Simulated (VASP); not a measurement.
# SnSe2 (P3m1) in VASP: notebook

SnSe2 is run at these levels: PBEsol; tasks: single point.

Everything below comes from runs of VASP 6.6.1. Logs are shortened: lines on timing, memory, paths and dates and some standing lists are left out, and cuts for length are marked.

## Step 1: The cell of the first run

Symmetry: P3m1, No. 156, trigonal system. The conventional cell has a = 3.811 Å, b = 3.811 Å, c = 6.137 Å, α = 90.00°, β = 90.00°, γ = 120.00°. Sn (site symmetry 3m) has 6 Se at 2.68 to 3.07 Å within 3.5 Å. Se (site symmetry 3m) has 3 Sn at 3.07 Å and 9 Se at 3.31 to 3.81 Å within 4.0 Å. Se (site symmetry 3m) has 3 Sn at 2.68 Å and 3 Se at 3.31 Å within 3.5 Å.

## Step 2: Single point, PBEsol (atom 2 (Se) moved by (+0.000, +0.600) A along x and z)

The input, INCAR:

```
SYSTEM = SnSe2
  PREC = Accurate
  ENCUT = 520
  EDIFF = 1E-6
  ISMEAR = 0
  SIGMA = 0.05
  LREAL = .False.
  LASPH = .True.
  NELM = 100
  ALGO = Normal
  ISIF = 2
  LWAVE = .False.
  LCHARG = .False.
  GGA = PS
  NBANDS = 20
```

The input, KPOINTS:

```
regular mesh
0
Gamma
  12 12 6
  0 0 0
```

The input, POSCAR:

```
SnSe2
1.0
    3.8109987816      0.0000000000      0.0000000000
   -1.9054993908      3.3004217586      0.0000000000
    0.0000000000      0.0000000000      6.1370000000
Sn Se
1 2
Direct
    0.0000000000      0.0000000000      0.0000000000
    0.3333333333      0.6666666667      0.3477676389
    0.6666666667      0.3333333333      0.7500000000
```

Potentials or basis: VASP PAW PBE potentials, release 64 (Sn_d, Se).

The run is started by

```
cat potpaw_PBE.64/Sn_d/POTCAR potpaw_PBE.64/Se/POTCAR > POTCAR
mpirun -np 1 vasp_std > vasp.out
```

OUTCAR:

```text
SYSTEM = SnSe2
   PREC = Accurate
   ENCUT = 520
   EDIFF = 1E-6
   ISMEAR = 0
   LREAL = .False.
   LASPH = .True.
   NELM = 100
   ISIF = 2
   GGA = PS

 ion  position               nearest neighbor table
   1  0.000  0.000  0.000-   3 2.68   3 2.68   3 2.68   2 3.07   2 3.07   2 3.07
   2  0.333  0.667  0.348-   1 3.07   1 3.07   1 3.07
   3  0.667  0.333  0.750-   1 2.68   1 2.68   1 2.68

  LATTYP: Found a hexagonal cell.
 ALAT       =     3.8109987816
 C/A-ratio  =     1.6103390087

  Lattice vectors:

 A1 = (   3.8109987816,   0.0000000000,   0.0000000000)
 A2 = (  -1.9054993908,   3.3004217586,   0.0000000000)
 A3 = (   0.0000000000,   0.0000000000,   6.1370000000)

Analysis of symmetry for initial positions (statically):
=====================================================================
 Subroutine PRICEL returns:
 Original cell was already a primitive cell.

 Routine SETGRP: Setting up the symmetry group for a
 hexagonal supercell.

 Subroutine GETGRP returns: Found  6 space group operations
 (whereof  6 operations were pure point group operations)
 out of a pool of 24 trial point group operations.

The static configuration has the point symmetry C_3v.

Analysis of symmetry for dynamics (positions and initial velocities):
=====================================================================
 Subroutine PRICEL returns:
 Original cell was already a primitive cell.

 Routine SETGRP: Setting up the symmetry group for a
 hexagonal supercell.

 Subroutine GETGRP returns: Found  6 space group operations
 (whereof  6 operations were pure point group operations)
 out of a pool of 24 trial point group operations.

The dynamic configuration has the point symmetry C_3v.

 Subroutine INISYM returns: Found  6 space group operations
 (whereof  6 operations are pure point group operations),
 and found     1 'primitive' translations

----------------------------------------------------------------------------------------

                                     Primitive cell

  volume of cell :      77.1906

  direct lattice vectors                    reciprocal lattice vectors
     3.810998782  0.000000000  0.000000000     0.262398405  0.151495789  0.000000000
    -1.905499391  3.300421759  0.000000000     0.000000000  0.302991579  0.000000000
     0.000000000  0.000000000  6.137000000     0.000000000  0.000000000  0.162946065

  length of vectors
     3.810998782  3.810998782  6.137000000     0.302991579  0.302991579  0.162946065

  position of ions in fractional coordinates (direct lattice)
     0.000000000  0.000000000  0.000000000
     0.333333333  0.666666667  0.347767639
     0.666666667  0.333333333  0.750000000

  ion indices of the primitive-cell ions
   primitive index   ion index
                 1           1
                 2           2
                 3           3

----------------------------------------------------------------------------------------

 KPOINTS: regular mesh

Automatic generation of k-mesh.
 Grid dimensions read from file:
 generate k-points for:   12   12    6

 Generating k-lattice:

  Cartesian coordinates                     Fractional coordinates (reciprocal lattice)
     0.021866534  0.012624649  0.000000000     0.083333333 -0.000000000  0.000000000
     0.000000000  0.025249298  0.000000000     0.000000000  0.083333333  0.000000000
     0.000000000  0.000000000  0.027157677     0.000000000  0.000000000  0.166666667

  Length of vectors
     0.025249298  0.025249298  0.027157677

  Shift w.r.t. Gamma in fractional coordinates (k-lattice)
     0.000000000  0.000000000  0.000000000

 Subroutine IBZKPT returns following result:
 ===========================================

 Found    100 irreducible k-points:

 Following reciprocal coordinates:
            Coordinates               Weight
  0.000000  0.000000  0.000000      1.000000
  0.083333  0.000000  0.000000      6.000000
  0.166667  0.000000  0.000000      6.000000
  0.250000 -0.000000  0.000000      6.000000
  0.333333 -0.000000  0.000000      6.000000
  0.416667 -0.000000  0.000000      6.000000
[... 16 lines left out ...]
  0.166667  0.000000  0.166667      6.000000
  0.000000  0.166667  0.166667      6.000000
 [... further k-points ...]
   k-points           NKPTS =    100   k-points in BZ     NKDIM =    100   number of bands    NBANDS=     20
   number of dos      NEDOS =    301   number of ions     NIONS =      3
   total plane-waves  NPLWV =  37632
   dimension x,y,z NGX =    28 NGY =   28 NGZ =   48
   dimension x,y,z NGXF=    56 NGYF=   56 NGZF=   96
   ions per type =               1   2
   NGX,Y,Z   is equivalent  to a cutoff of  12.21, 12.21, 13.00 a.u.
   NGXF,Y,Z  is equivalent  to a cutoff of  24.43, 24.43, 26.01 a.u.
 SYSTEM =  SnSe2
   PREC   = accura    normal or accurate (medium, high low for compatibility)
   ISTART =      0    job   : 0-new  1-cont  2-samecut
   ICHARG =      2    charge: 1-file 2-atom 10-const
   ISPIN  =      1    spin polarized calculation?
   LNONCOLLINEAR =      F non collinear calculations
   LSORBIT =      F    spin-orbit coupling
   LASPH  =      T    aspherical Exc in radial PAW
   ENCUT  =  520.0 eV  38.22 Ry    6.18 a.u.   7.09  7.09 11.41*2*pi/ulx,y,z
   NELM   =    100;   NELMIN=  2; NELMDL= -5     # of ELM steps
   EDIFF  = 0.1E-05   stopping-criterion for ELM
   LREAL  =      F    real-space projection
   EDIFFG = 0.1E-04   stopping-criterion for IOM
   NSW    =      0    number of steps for IOM
   IBRION =     -1    ionic relax: 0-MD 1-quasi-New 2-CG
   NFREE  =      0    steps in history (QN), initial steepest desc. (CG)
   ISIF   =      2    stress and relaxation
   ISYM   =      2    0-nonsym 1-usesym 2-fastsym
   POTIM  = 0.5000    time-step for ionic-motion
   TEBEG  =    0.0;   TEEND  =   0.0 temperature during run
   PSTRESS=    0.0 pullay stress
   NELECT =      26.0000    total number of electrons
   NUPDOWN=      -1.0000    fix difference up-down
   EMIN   =  10.00;   EMAX   =-10.00  energy-range for DOS
   EFERMI =   0.00;   METHOD = LEGACY
   ISMEAR =     0;   SIGMA  =   0.05  broadening in eV -4-tet -1-fermi 0-gaus
   EFERMI_NEDOS =   21; number of points for ismear=-14 and -15
   IALGO  =     38    algorithm
   IMIX   =      4    mixing-type and parameters
     AMIX     =   0.40;   BMIX     =  1.00
     AMIX_MAG =   1.60;   BMIX_MAG =  1.00
  volume/ion in A,a.u.               =      25.73       173.64
  Fermi-wavevector in a.u.,A,eV,Ry     =   1.139054  2.152501 17.652812  1.297445
  Thomas-Fermi vector in A             =   2.275758
   LORBIT       =      0    0 simple, 1 ext, 2 COOP (PROOUT), +10 PAW based schemes
   GGA     = PS    functional components
   LHFCALC =     F    Hartree Fock is set to
   AEXX    =    0.0000 exact exchange contribution
   IVDW    =     0    specifies the selected vdW correction
   LEPSILON=     F    determine dielectric tensor
   LRPA    =     F    only Hartree local field effects (RPA)
 non-spin polarized calculation
 Gauss-broadening in eV      SIGMA  =   0.05
  energy-cutoff  :      520.00
  volume of cell :       77.19
 maximum number of plane-waves:      2109
   NGX = 15   NGY = 15   NGZ = 23

 number of electron      26.0000006 magnetization

 Free energy of the ion-electron system (eV)
  ---------------------------------------------------
  ext. energy  EPLUGINS =         0.00000000
  ---------------------------------------------------
  free energy    TOTEN  =       -12.25852976 eV

  energy without entropy =      -12.25587704  energy(sigma->0) =      -12.25720340

 E-fermi :   4.5682     XC(G=0):  -9.8477

 val. band max:        4.5650053100   @ k =  -0.0833   0.5000   0.3333
 cond. band min:       4.6079999711   @ k =   0.4167  -0.0000   0.3333
 fundamental gap:      0.0429946611
 Fermi energy:         4.5681635459

 k-point     1 :       0.0000    0.0000    0.0000
  band No.  band energies     occupation
      1     -16.9372      2.00000
      2     -16.9372      2.00000
      3     -16.8942      2.00000
      4     -16.8831      2.00000
      5     -16.8831      2.00000
      6      -9.8054      2.00000
[... 12 lines left out ...]
     19      13.5516      0.00000
     20      13.5668      0.00000

 k-point     2 :       0.0833    0.0000    0.0000
  band No.  band energies     occupation
      1     -16.9391      2.00000
      2     -16.9342      2.00000
      3     -16.8924      2.00000
      4     -16.8851      2.00000
      5     -16.8833      2.00000
      6      -9.7402      2.00000
[... 12 lines left out ...]
     19      12.5916      0.00000
     20      13.2692      0.00000

 k-point     3 :       0.1667    0.0000    0.0000
  band No.  band energies     occupation
      1     -16.9449      2.00000
      2     -16.9263      2.00000
      3     -16.8921      2.00000
      4     -16.8856      2.00000
      5     -16.8836      2.00000
      6      -9.5508      2.00000
[... 12 lines left out ...]
     19      12.1831      0.00000
     20      13.2790      0.00000

 k-point     4 :       0.2500   -0.0000    0.0000
  band No.  band energies     occupation
      1     -16.9539      2.00000
      2     -16.9165      2.00000
      3     -16.8987      2.00000
      4     -16.8829      2.00000
      5     -16.8779      2.00000
      6      -9.2585      2.00000
[... 12 lines left out ...]
     19      12.4628      0.00000
     20      13.8081      0.00000

 k-point     5 :       0.3333   -0.0000    0.0000
  band No.  band energies     occupation
      1     -16.9638      2.00000
      2     -16.9089      2.00000
      3     -16.9049      2.00000
      4     -16.8800      2.00000
      5     -16.8696      2.00000
      6      -8.9094      2.00000
[... 12 lines left out ...]
     19      13.2464      0.00000
     20      14.3551      0.00000
[... 353 lines left out ...]
      6      -9.6998      2.00000
[... 12 lines left out ...]
     19      12.4679      0.00000
     20      13.2320      0.00000

 k-point    22 :       0.0000    0.0833    0.1667
  band No.  band energies     occupation
      1     -16.9391      2.00000
      2     -16.9342      2.00000
      3     -16.8924      2.00000
      4     -16.8851      2.00000
      5     -16.8833      2.00000
      6      -9.6997      2.00000
[... 12 lines left out ...]
     19      12.6778      0.00000
     20      12.9469      0.00000

 k-point    23 :       0.1667    0.0000    0.1667
  band No.  band energies     occupation
      1     -16.9449      2.00000
      2     -16.9263      2.00000
      3     -16.8920      2.00000
      4     -16.8855      2.00000
      5     -16.8835      2.00000
      6      -9.5120      2.00000
[... 12 lines left out ...]
     19      12.2807      0.00000
     20      13.2117      0.00000

 k-point    24 :       0.0000    0.1667    0.1667
  band No.  band energies     occupation
      1     -16.9449      2.00000
      2     -16.9263      2.00000
      3     -16.8921      2.00000
      4     -16.8855      2.00000
      5     -16.8836      2.00000
      6      -9.5118      2.00000
[... 12 lines left out ...]
     19      12.1691      0.00000
     20      13.0282      0.00000

 [... further k-points ...]

------------------------ aborting loop because EDIFF is reached ----------------------------------------

  FORCE on cell =-STRESS in cart. coord.  units (eV):
  Direction    XX          YY          ZZ          XY          YZ          ZX
  --------------------------------------------------------------------------------------
  -------------------------------------------------------------------------------------
  Total       -0.4241833     -0.4241833     -3.3062444      0.0000000     -0.0000000     -0.0000000
  in kB       -8.8043992     -8.8043992    -68.6248115      0.0000000     -0.0000000     -0.0000000
  external PRESSURE =     -28.7445366 kB  Pullay stress =       0.0000000 kB

 VOLUME and BASIS-vectors are now :
 -----------------------------------------------------------------------------
  energy-cutoff  :      520.00
  volume of cell :       77.19
      direct lattice vectors                 reciprocal lattice vectors
     3.810998782  0.000000000  0.000000000     0.262398405  0.151495789  0.000000000
    -1.905499391  3.300421759  0.000000000     0.000000000  0.302991579  0.000000000
     0.000000000  0.000000000  6.137000000     0.000000000  0.000000000  0.162946065

 POSITION                                       TOTAL-FORCE (eV/Angst)
 -----------------------------------------------------------------------------------
      0.00000      0.00000      0.00000         0.000000     -0.000000      2.045465
     -0.00000      2.20028      2.13425        -0.000000     -0.000000     -1.586497
      1.90550      1.10014      4.60275         0.000000      0.000000     -0.458968
 -----------------------------------------------------------------------------------
    total drift:                               -0.000000     -0.000000      0.000055

  FREE ENERGIE OF THE ION-ELECTRON SYSTEM (eV)
  ---------------------------------------------------
  free  energy   TOTEN  =       -12.2585297617 eV

  energy  without entropy=      -12.2558770431  energy(sigma->0) =      -12.25720340
```

It took 46 s on 1 thread of Intel Xeon 6975P-C (Granite Rapids), shared host; peak memory 0.28 GiB.

What came out:

```
Free energy            : -12.2585 eV
Pressure               : -2.9 GPa
Largest force          : 2.045 eV/Å
Band gap on the k mesh : zero (bands 13 and 14 overlap by 1.06 eV)
```

Forces in eV/Å, atoms in the order of the input:
```
Sn   0.000  0.000  2.045
Se   0.000  0.000 -1.586
Se   0.000  0.000 -0.459
```

Stress tensor (GPa, compression positive):
```
-0.88  0.00  0.00
 0.00 -0.88  0.00
 0.00  0.00 -6.86
```

Levels at points of the mesh, in eV from the Fermi level:
```tsv
k point	band 10	band 11	band 12	band 13	band 14	band 15	band 16	band 17
(0.00, 0.00, 0.00)	-1.41	-0.72	-0.16	0.14	0.14	3.15	4.22	4.22
(0.50, 0.00, 0.00)	-3.81	-2.86	-2.65	-0.14	0.97	2.33	3.92	4.50
(0.00, 0.00, 0.50)	-1.44	-1.44	0.29	0.29	1.86	2.94	3.77	3.77
(0.50, 0.00, 0.50)	-2.61	-2.25	-1.62	-0.81	-0.22	2.44	3.74	5.09
```

Caveat: the cell differs from its parent crystal (atom 2 (Se) moved by (+0.000, +0.600) A along x and z); the stress differs along the axes, from -7 to -1 GPa; the PAW data sets were made with another functional, which shifts forces and pressure a little; spin-orbit coupling is left out, which moves the levels of the heavy elements.

## Step 3: Single point, PBEsol (atom 2 (Se) moved by (+0.000, -0.600) A along x and z)

The input, INCAR:

```
SYSTEM = SnSe2
  ALGO = Normal
  EDIFF = 1E-6
  ENCUT = 520
  GGA = PS
  ISIF = 2
  ISMEAR = 0
  LASPH = .TRUE.
  LCHARG = .FALSE.
  LREAL = .FALSE.
  LWAVE = .FALSE.
  NBANDS = 20
  NELM = 80
  PREC = Accurate
  SIGMA = 0.05
```

The input, KPOINTS:

```
k-points
0
G
  12 12 6
  0 0 0
```

POSCAR, as its differences from that of step 2:

```diff
@@ -9,3 +9,3 @@
     0.0000000000      0.0000000000      0.0000000000
-    0.3333333333      0.6666666667      0.3477676389
+    0.3333333333      0.6666666667      0.1522323611
     0.6666666667      0.3333333333      0.7500000000
```

Potentials or basis: VASP PAW PBE potentials, release 64 (Sn_d, Se).

The run is started by

```
cat potpaw_PBE.64/Sn_d/POTCAR potpaw_PBE.64/Se/POTCAR > POTCAR
mpirun -np 1 vasp_std > vasp.out
```

Run time: 51 s. Hardware: 1 thread of Intel Xeon 6975P-C (Granite Rapids), shared host; peak memory 0.29 GiB.

It converged, with:

```
Free energy            : -10.9262 eV
Pressure               : 19.6 GPa
Largest force          : 5.784 eV/Å
Band gap on the k mesh : 0.64 eV (least direct gap 1.00 eV)
```

Forces on the atoms (eV/Å):
```
Sn   0.000  0.000 -4.502
Se   0.000  0.000  5.784
Se   0.000  0.000 -1.282
```

Stress tensor (GPa, compression positive):
```
22.03  0.00  0.00
 0.00 22.03  0.00
 0.00  0.00 14.67
```

Levels at points of the mesh, in eV from the valence-band top:
```
           k point  band 9  band 10  band 11  band 12  band 13  band 14  band 15  band 16  band 17  band 18
(0.00, 0.00, 0.00)   -2.66    -2.66    -0.57    -0.57    -0.44     0.64     2.75     3.93     3.93     6.83
(0.50, 0.00, 0.00)   -5.06    -4.63    -2.51    -0.93    -0.36     0.64     3.49     6.29     6.68     8.84
(0.00, 0.00, 0.50)   -2.66    -2.66    -1.53    -0.53    -0.53     0.77     3.01     3.78     3.78     6.92
(0.50, 0.00, 0.50)   -5.26    -4.60    -2.00    -1.12    -0.50     1.17     3.73     6.02     6.26     7.35
```

Caveat: the cell differs from its parent crystal (atom 2 (Se) moved by (+0.000, -0.600) A along x and z); the stress differs along the axes, from 15 to 22 GPa; semilocal functionals underestimate gaps, and a narrow one can read as zero; the PAW data sets were made with another functional, which shifts forces and pressure a little; spin-orbit coupling is left out, which moves the levels of the heavy elements; this functional lacks dispersion, which binds layers or chains, so the pressure and a relaxed spacing across them are unreliable. A k mesh can miss the band edges.

The gap in the log of VASP goes by the Fermi energy; the results here count the filled bands.